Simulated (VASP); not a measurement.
# TaN: single point with LDA

TaN:

```
CELL_PARAMETERS angstrom
2.87277 0.00000 0.00000
-1.43638 2.48789 0.00000
0.00000 0.00000 5.81364
ATOMIC_POSITIONS crystal
Ta 0.00000 0.00000 0.00000
Ta 0.00000 0.00000 0.50000
N 0.33333 0.66667 0.25000
N 0.66667 0.33333 0.75000
```

```yaml
Program: VASP 6.6.1
Task: single point
Functional: LDA
Potentials_or_basis: VASP PAW LDA potentials, release 64 (Ta_pv, N)
Cutoff: 520 eV
k_mesh: 6 × 6 × 4
Occupations: gaussian, width 0.1 eV
Spin: no spin polarisation
```

| Property | Result |
| --- | --- |
| Pressure | 2.1 GPa |
| Band gap on the k mesh | zero (bands 16 and 17 overlap by 0.84 eV) |

Stress tensor (GPa, compression positive):
```
1.95 0.00 0.00
0.00 1.95 0.00
0.00 0.00 2.37
```

Levels at points of the mesh, in eV from the Fermi level:
| k point | band 13 | band 14 | band 15 | band 16 | band 17 | band 18 | band 19 | band 20 |
| --- | --- | --- | --- | --- | --- | --- | --- | --- |
| (0.00, 0.00, 0.00) | -3.37 | -1.86 | -1.86 | -0.15 | -0.15 | 0.68 | 0.68 | 2.66 |
| (0.50, 0.00, 0.00) | -3.94 | -3.81 | -2.67 | -2.11 | 3.10 | 4.50 | 5.26 | 5.75 |
| (0.00, 0.00, 0.50) | -3.88 | -3.88 | -0.56 | -0.56 | 1.16 | 1.16 | 1.16 | 1.16 |
| (0.50, 0.00, 0.50) | -4.36 | -4.36 | -2.15 | -2.15 | 4.31 | 4.31 | 5.20 | 5.20 |

Run time: 44 s on 1 thread of AMD EPYC 7R43 64-Core Processor (Zen 3), on a shared host, peak memory 0.12 GiB.

Caveat: the k points lie up to 0.42 Å⁻¹ apart, too coarse for converged energies and pressures of a metal; spin-orbit coupling is left out, which moves the levels of the heavy elements.
